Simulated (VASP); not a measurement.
# Ga (C2/c) in VASP: a series of runs, part 3 of 3

VASP 6.6.1. The steps go on from the part before.

## 6. Electric field gradients, PBEsol (18.36 Å³/atom)

This run uses another cell than the first one, of 18.36 Å³/atom.

File INCAR:

```
ALGO = Normal
EDIFF = 1E-8
ENCUT = 520
GGA = PS
ISIF = 2
ISMEAR = -1
LASPH = T
LCHARG = F
LEFG = T
LREAL = F
LWAVE = F
NBANDS = 20
NELM = 80
PREC = Accurate
SIGMA = 0.03
```

File KPOINTS:

```
k-points
0
Gamma
  14 14 11
```

File POSCAR:

```
Ga
1.0
    1.3783745474     -4.0130333442      0.0000000000
    1.3783745474      4.0130333442      0.0000000000
   -0.1170571877      0.0000000000      3.3187930272
Ga
2
Direct
    0.8690000000      0.1310000000      0.2500000000
    0.1310000000      0.8690000000      0.7500000000
```

Potentials or basis: VASP PAW PBE potentials, release 64 (Ga_d).

Command:

```bash
$ cat potpaw_PBE.64/Ga_d/POTCAR > POTCAR
$ mpirun -np 1 vasp_std > vasp.out
```

OUTCAR:

```text
EDIFF = 1E-8
   ENCUT = 520
   GGA = PS
   ISIF = 2
   ISMEAR = -1
   LASPH = T
   LREAL = F
   NELM = 80
   PREC = Accurate

 ion  position               nearest neighbor table
   1  0.869  0.131  0.250-   2 2.68   2 2.68   2 2.85   2 2.85   2 2.91   2 2.91
   2  0.131  0.869  0.750-   1 2.68   1 2.68   1 2.85   1 2.85   1 2.91   1 2.91

  LATTYP: Found a base centered monoclinic cell.
 ALAT       =     2.7567490948
 B/A-ratio  =     2.9114244396
 C/A-ratio  =     1.2046278548
 COS(beta)  =    -0.0352490928

  Lattice vectors:

 A1 = (   1.3783745474,  -4.0130333442,   0.0000000000)
 A2 = (   1.3783745474,   4.0130333442,   0.0000000000)
 A3 = (  -0.1170571877,   0.0000000000,   3.3187930272)

Analysis of symmetry for initial positions (statically):
=====================================================================
 Subroutine PRICEL returns:
 Original cell was already a primitive cell.

[... 744 lines left out ...]
  volume of cell :       36.72
      direct lattice vectors                 reciprocal lattice vectors
     1.378374547 -4.013033344  0.000000000     0.362746106 -0.124594031  0.012794422
     1.378374547  4.013033344  0.000000000     0.362746106  0.124594031  0.012794422
    -0.117057188  0.000000000  3.318793027     0.000000000  0.000000000  0.301314361

 POSITION                                       TOTAL-FORCE (eV/Angst)
 -----------------------------------------------------------------------------------
      1.34911     -2.96162      0.82970        -0.000000      0.187345      0.000000
      1.29058      2.96162      2.48909         0.000000     -0.187345     -0.000000
 -----------------------------------------------------------------------------------
    total drift:                                0.000000      0.000000     -0.000000

  FREE ENERGIE OF THE ION-ELECTRON SYSTEM (eV)
  ---------------------------------------------------
  free  energy   TOTEN  =        -6.6769491090 eV

  energy  without entropy=       -6.6752036626  energy(sigma->0) =       -6.67607639

 Electric field gradients (V/A^2)
---------------------------------------------------------------------
 ion       V_xx      V_yy      V_zz      V_xy      V_xz      V_yz
---------------------------------------------------------------------
   1      -6.573   -18.233    24.806     0.000    -2.422    -0.000
   2      -6.573   -18.233    24.806     0.000    -2.422    -0.000
---------------------------------------------------------------------

 Electric field gradients after diagonalization (V/A^2)
 (convention: |V_zz| > |V_xx| > |V_yy|)
----------------------------------------------------------------------
 ion       V_xx      V_yy      V_zz     asymmetry (V_yy - V_xx)/ V_zz
----------------------------------------------------------------------
   1     -18.233    -6.759    24.992       0.459
   2     -18.233    -6.759    24.992       0.459
----------------------------------------------------------------------

           NMR quadrupolar parameters

 Cq : quadrupolar parameter    Cq=e*Q*V_zz/h
 eta: asymmetry parameters     (V_yy - V_xx)/ V_zz
 Q  : nuclear electric quadrupole moment in mb (millibarn)
----------------------------------------------------------------------
 ion       Cq(MHz)       eta       Q (mb)
----------------------------------------------------------------------
   1       0.060       0.459       1.000
   2       0.060       0.459       1.000
----------------------------------------------------------------------
```

stdout:

```text
POSCAR found type information on POSCAR Ga
 POSCAR found :  1 types and       2 ions
 scaLAPACK will be used
 -----------------------------------------------------------------------------
|                                                                             |
|                                                                             |
|     You enforced a specific xc type in the INCAR file but a different       |
|     I HOPE YOU KNOW WHAT YOU ARE DOING!                                     |
|                                                                             |
 -----------------------------------------------------------------------------

 LDA part: xc-table for (Slater+PW92), standard interpolation
 POSCAR, INCAR and KPOINTS ok, starting setup
 FFT: planning ... GRIDC
 FFT: planning ... GRID_SOFT
 FFT: planning ... GRID
 WAVECAR not read
 entering main loop
ion   1

ion   2
```

Run time: 8.3 min. Hardware: 1 thread of Intel Xeon 8481C, shared host; peak memory 0.44 GiB.

What came out:

* Free energy: -6.6769 eV
* Pressure: -1.3 GPa
* Largest force: 0.187 eV/Å
* Band gap on the k mesh: zero (bands 13 and 14 overlap by 8.05 eV)
* Largest electric field gradient by atom: Ga +25.0 V/Å²

Forces on the atoms (eV/Å):
```
Ga   0.000  0.187  0.000
Ga   0.000 -0.187  0.000
```

Stress tensor (GPa, compression positive):
```
-1.30  0.00 -0.11
 0.00 -1.18  0.00
-0.11  0.00 -1.32
```

Levels at points of the mesh, in eV from the Fermi level:
```csv
k point,band 9,band 10,band 11,band 12,band 13,band 14,band 15,band 16,band 17,band 18
"(0.00, 0.00, 0.00)",-14.71,-14.57,-11.31,-2.12,-1.60,1.63,5.44,9.76,10.26,10.49
"(0.50, 0.00, 0.00)",-14.63,-14.59,-6.08,-5.08,-1.37,0.02,5.82,6.64,8.51,9.38
"(0.50, 0.50, 0.00)",-14.67,-14.63,-9.17,-8.66,4.01,4.60,5.87,6.10,7.59,11.00
```

Electric field gradients, principal values (V/Å²):
```
atom   least   middle  greatest (by size)
1 Ga  -6.759  -18.233              24.992
2 Ga  -6.759  -18.233              24.992
```

Caveat: without QUAD_EFG the Cq values of the log hold for a quadrupole moment of 1 mb, not for the nuclei; the PAW data sets were made with another functional, which shifts forces and pressure a little.

## 7. Electric field gradients, PBEsol

This run uses another cell than the first one, of 18.54 Å³/atom.

INCAR, as its differences from that of step 6:

```diff
@@ -12,3 +12,3 @@
 NBANDS = 20
-NELM = 80
+NELM = 60
 PREC = Accurate
```

KPOINTS is that of step 6.

File POSCAR:

```
Ga
1.0
    1.3830000000     -4.0265000000      0.0000000000
    1.3830000000      4.0265000000      0.0000000000
   -0.1174500000      0.0000000000      3.3299300000
Ga
2
Direct
    0.8690000000      0.1310000000      0.2500000000
    0.1310000000      0.8690000000      0.7500000000
```

Potentials or basis: VASP PAW PBE potentials, release 64 (Ga_d).

Command:

```bash
$ cat potpaw_PBE.64/Ga_d/POTCAR > POTCAR
$ mpirun -np 1 vasp_std > vasp.out
```

OUTCAR:

```text
EDIFF = 1E-8
   ENCUT = 520
   GGA = PS
   ISIF = 2
   ISMEAR = -1
   LASPH = T
   LREAL = F
   NELM = 60
   PREC = Accurate

 ion  position               nearest neighbor table
   1  0.869  0.131  0.250-   2 2.69   2 2.69   2 2.86   2 2.86   2 2.92   2 2.92
   2  0.131  0.869  0.750-   1 2.69   1 2.69   1 2.86   1 2.86   1 2.92   1 2.92

  LATTYP: Found a base centered monoclinic cell.
 ALAT       =     2.7660000000
 B/A-ratio  =     2.9114244396
 C/A-ratio  =     1.2046278548
 COS(beta)  =    -0.0352490928

  Lattice vectors:

 A1 = (   1.3830000000,  -4.0265000000,   0.0000000000)
 A2 = (   1.3830000000,   4.0265000000,   0.0000000000)
 A3 = (  -0.1174500000,   0.0000000000,   3.3299300000)

Analysis of symmetry for initial positions (statically):
=====================================================================
 Subroutine PRICEL returns:
 Original cell was already a primitive cell.

 Routine SETGRP: Setting up the symmetry group for a
 base centered monoclinic supercell.

 Subroutine GETGRP returns: Found  4 space group operations
 (whereof  2 operations were pure point group operations)
 out of a pool of  4 trial point group operations.

The static configuration has the point symmetry S_2 .
 The point group associated with its full space group is C_2h.

Analysis of symmetry for dynamics (positions and initial velocities):
=====================================================================
 Subroutine PRICEL returns:
 Original cell was already a primitive cell.

 Routine SETGRP: Setting up the symmetry group for a
 base centered monoclinic supercell.

 Subroutine GETGRP returns: Found  4 space group operations
 (whereof  2 operations were pure point group operations)
 out of a pool of  4 trial point group operations.

The dynamic configuration has the point symmetry S_2 .
 The point group associated with its full space group is C_2h.

 Subroutine INISYM returns: Found  4 space group operations
 (whereof  2 operations are pure point group operations),
 and found     1 'primitive' translations

----------------------------------------------------------------------------------------

                                     Primitive cell

  volume of cell :      37.0864

  direct lattice vectors                    reciprocal lattice vectors
     1.383000000 -4.026500000  0.000000000     0.361532899 -0.124177325  0.012751631
     1.383000000  4.026500000  0.000000000     0.361532899  0.124177325  0.012751631
    -0.117450000  0.000000000  3.329930000     0.000000000  0.000000000  0.300306613

  length of vectors
     4.257392541  4.257392541  3.332000646     0.382476992  0.382476992  0.300306613

  position of ions in fractional coordinates (direct lattice)
     0.869000000  0.131000000  0.250000000
     0.131000000  0.869000000  0.750000000

  ion indices of the primitive-cell ions
   primitive index   ion index
[... 75 lines left out ...]
   LREAL  =      F    real-space projection
   EDIFFG = 0.1E-06   stopping-criterion for IOM
   NSW    =      0    number of steps for IOM
   IBRION =     -1    ionic relax: 0-MD 1-quasi-New 2-CG
   NFREE  =      0    steps in history (QN), initial steepest desc. (CG)
   ISIF   =      2    stress and relaxation
   ISYM   =      2    0-nonsym 1-usesym 2-fastsym
   POTIM  = 0.5000    time-step for ionic-motion
   TEBEG  =    0.0;   TEEND  =   0.0 temperature during run
   PSTRESS=    0.0 pullay stress
   NELECT =      26.0000    total number of electrons
   NUPDOWN=      -1.0000    fix difference up-down
   EMIN   =  10.00;   EMAX   =-10.00  energy-range for DOS
   EFERMI =   0.00;   METHOD = LEGACY
   ISMEAR =    -1;   SIGMA  =   0.03  broadening in eV -4-tet -1-fermi 0-gaus
   EFERMI_NEDOS =   21; number of points for ismear=-14 and -15
   IALGO  =     38    algorithm
   IMIX   =      4    mixing-type and parameters
     AMIX     =   0.40;   BMIX     =  1.00
     AMIX_MAG =   1.60;   BMIX_MAG =  1.00
  volume/ion in A,a.u.               =      18.54       125.14
  Fermi-wavevector in a.u.,A,eV,Ry     =   1.454323  2.748272 28.777086  2.115056
  Thomas-Fermi vector in A             =   2.571487
   LORBIT       =      0    0 simple, 1 ext, 2 COOP (PROOUT), +10 PAW based schemes
   GGA     = PS    functional components
   LHFCALC =     F    Hartree Fock is set to
   AEXX    =    0.0000 exact exchange contribution
   IVDW    =     0    specifies the selected vdW correction
   LEPSILON=     F    determine dielectric tensor
   LRPA    =     F    only Hartree local field effects (RPA)
 non-spin polarized calculation
  energy-cutoff  :      520.00
  volume of cell :       37.09
 maximum number of plane-waves:      1015
   NGX = 15   NGY = 15   NGZ = 13

 number of electron      26.0000006 magnetization

 Free energy of the ion-electron system (eV)
  ---------------------------------------------------
  ext. energy  EPLUGINS =         0.00000000
  ---------------------------------------------------
  free energy    TOTEN  =        -6.67341541 eV

  energy without entropy =       -6.67164678  energy(sigma->0) =       -6.67253110

 E-fermi :   5.4979     XC(G=0): -11.1973

 val. band max:        5.4949894174   @ k =  -0.2143   0.5000   0.3636
 cond. band min:       5.5065359146   @ k =   0.5000   0.0714   0.3636
 fundamental gap:      0.0115464972
 Fermi energy:         5.4978997646

 k-point     1 :       0.0000    0.0000    0.0000
  band No.  band energies     occupation
      1      -9.5983      2.00000
      2      -9.5888      2.00000
      3      -9.5528      2.00000
      4      -9.5296      2.00000
      5      -9.2518      2.00000
      6      -9.2517      2.00000
[... 541 lines left out ...]
     19      16.8505      0.00000
     20      17.8822      0.00000

 [... further k-points ...]

------------------------ aborting loop because EDIFF is reached ----------------------------------------

  FORCE on cell =-STRESS in cart. coord.  units (eV):
  Direction    XX          YY          ZZ          XY          YZ          ZX
  --------------------------------------------------------------------------------------
  -------------------------------------------------------------------------------------
  Total       -0.4260378     -0.4032409     -0.4283241      0.0000000      0.0000000     -0.0222599
  in kB      -18.4053354    -17.4204802    -18.5041054      0.0000000      0.0000000     -0.9616553
  external PRESSURE =     -18.1099737 kB  Pullay stress =       0.0000000 kB

 VOLUME and BASIS-vectors are now :
 -----------------------------------------------------------------------------
  energy-cutoff  :      520.00
  volume of cell :       37.09
      direct lattice vectors                 reciprocal lattice vectors
     1.383000000 -4.026500000  0.000000000     0.361532899 -0.124177325  0.012751631
     1.383000000  4.026500000  0.000000000     0.361532899  0.124177325  0.012751631
    -0.117450000  0.000000000  3.329930000     0.000000000  0.000000000  0.300306613

 POSITION                                       TOTAL-FORCE (eV/Angst)
 -----------------------------------------------------------------------------------
      1.35364     -2.97156      0.83248        -0.000000      0.182894     -0.000000
      1.29491      2.97156      2.49745         0.000000     -0.182894      0.000000
 -----------------------------------------------------------------------------------
    total drift:                                0.000000      0.000000     -0.000000

  FREE ENERGIE OF THE ION-ELECTRON SYSTEM (eV)
  ---------------------------------------------------
  free  energy   TOTEN  =        -6.6734154117 eV

  energy  without entropy=       -6.6716467805  energy(sigma->0) =       -6.67253110

 Electric field gradients (V/A^2)
---------------------------------------------------------------------
 ion       V_xx      V_yy      V_zz      V_xy      V_xz      V_yz
---------------------------------------------------------------------
   1      -6.382   -18.056    24.438     0.000    -2.424    -0.000
   2      -6.382   -18.056    24.438     0.000    -2.424    -0.000
---------------------------------------------------------------------

 Electric field gradients after diagonalization (V/A^2)
 (convention: |V_zz| > |V_xx| > |V_yy|)
----------------------------------------------------------------------
 ion       V_xx      V_yy      V_zz     asymmetry (V_yy - V_xx)/ V_zz
----------------------------------------------------------------------
   1     -18.056    -6.571    24.628       0.466
   2     -18.056    -6.571    24.628       0.466
----------------------------------------------------------------------

           NMR quadrupolar parameters

 Cq : quadrupolar parameter    Cq=e*Q*V_zz/h
 eta: asymmetry parameters     (V_yy - V_xx)/ V_zz
 Q  : nuclear electric quadrupole moment in mb (millibarn)
----------------------------------------------------------------------
 ion       Cq(MHz)       eta       Q (mb)
----------------------------------------------------------------------
   1       0.060       0.466       1.000
   2       0.060       0.466       1.000
----------------------------------------------------------------------
```

OSZICAR:

```text
N       E                     dE             d eps       ncg     rms          rms(c)
DAV:   1     0.130432547519E+03    0.13043E+03   -0.13227E+04 24632   0.246E+03
DAV:   2     0.468197776946E+01   -0.12575E+03   -0.12263E+03 23992   0.383E+02
DAV:   3    -0.659084614934E+01   -0.11273E+02   -0.11214E+02 26124   0.944E+01
DAV:   4    -0.675997720666E+01   -0.16913E+00   -0.16903E+00 26684   0.128E+01
DAV:   5    -0.676280649655E+01   -0.28293E-02   -0.28291E-02 26524   0.162E+00    0.154E+00
DAV:   6    -0.668856844242E+01    0.74238E-01   -0.14492E-01 31276   0.640E+00    0.741E-01
DAV:   7    -0.667522084374E+01    0.13348E-01   -0.22219E-02 33632   0.207E+00    0.225E-01
DAV:   8    -0.667340301436E+01    0.18178E-02   -0.24771E-03 25900   0.700E-01    0.156E-02
DAV:   9    -0.667341450405E+01   -0.11490E-04   -0.99632E-05 26856   0.101E-01    0.760E-03
DAV:  10    -0.667341522833E+01   -0.72428E-06   -0.54260E-06 25784   0.263E-02    0.250E-03
DAV:  11    -0.667341541792E+01   -0.18959E-06   -0.52517E-07 27828   0.834E-03    0.541E-04
DAV:  12    -0.667341541172E+01    0.62037E-08   -0.88776E-08 27344   0.436E-03
   1 F= -.66734154E+01 E0= -.66725311E+01  d E =-.176863E-02
```

stdout:

```text
POSCAR found type information on POSCAR Ga
 POSCAR found :  1 types and       2 ions
 scaLAPACK will be used
 -----------------------------------------------------------------------------
|                                                                             |
|                                                                             |
|     You enforced a specific xc type in the INCAR file but a different       |
|     I HOPE YOU KNOW WHAT YOU ARE DOING!                                     |
|                                                                             |
 -----------------------------------------------------------------------------

 LDA part: xc-table for (Slater+PW92), standard interpolation
 POSCAR, INCAR and KPOINTS ok, starting setup
 FFT: planning ... GRIDC
 FFT: planning ... GRID_SOFT
 FFT: planning ... GRID
 WAVECAR not read
 entering main loop
ion   1

ion   2
```

It took 3.7 min on 1 thread of Intel Xeon (Emerald Rapids), shared host; peak memory 0.45 GiB.

What came out:

| Item | Value |
| --- | --- |
| Free energy | -6.6734 eV |
| Pressure | -1.8 GPa |
| Largest force | 0.183 eV/Å |
| Band gap on the k mesh | zero (bands 13 and 14 overlap by 7.99 eV) |
| Largest electric field gradient by atom | Ga +24.6 V/Å² |

Forces in eV/Å, atoms in the order of the input:
```
Ga   0.000  0.183  0.000
Ga   0.000 -0.183  0.000
```

Stress tensor (GPa, compression positive):
```
-1.84  0.00 -0.10
 0.00 -1.74  0.00
-0.10  0.00 -1.85
```

Electric field gradients, principal values (V/Å²):
| atom | least | middle | greatest (by size) |
| --- | --- | --- | --- |
| 1 Ga | -6.571 | -18.056 | 24.628 |
| 2 Ga | -6.571 | -18.056 | 24.628 |

Caveat: without QUAD_EFG the Cq values of the log hold for a quadrupole moment of 1 mb, not for the nuclei; the PAW data sets were made with another functional, which shifts forces and pressure a little.

## 8. The runs side by side

| cell | cutoff (eV) | gap on the mesh (eV) | pressure (GPa) | largest force (eV/Å) |
| --- | --- | --- | --- | --- |
| a = 4.257, b = 4.257, c = 3.365 Å, angles 90.6, 90.6, 142.1°, 2 atoms | 400 | none | -2.8 | 0.17 |
| a = 4.341, b = 4.341, c = 3.397 Å, angles 90.7, 90.7, 142.1°, 2 atoms | 520 | none | -4.4 | 0.15 |
| a = 4.257, b = 4.257, c = 3.232 Å, angles 90.7, 90.7, 142.1°, 2 atoms | 520 | none | -0.1 | 0.23 |
| a = 4.243, b = 4.243, c = 3.321 Å, angles 90.7, 90.7, 142.1°, 2 atoms | 520 | none | -1.3 | 0.19 |
| a = 4.257, b = 4.257, c = 3.332 Å, angles 90.7, 90.7, 142.1°, 2 atoms | 520 | none | -1.8 | 0.18 |

Alike in all rows: task electric field gradients; level PBEsol; potentials or basis VASP PAW PBE potentials, release 64 (Ga_d); no spin polarisation; k mesh 14 × 14 × 11; smearing fermi-dirac 0.03 eV.

Caveats: the PAW data sets were made with another functional, which shifts forces and pressure a little; the cell stands under tension (at least some runs).

Absolute energies hang on the potentials; compare differences alone.

The gap in the log of VASP goes by the Fermi energy; the results here count the filled bands.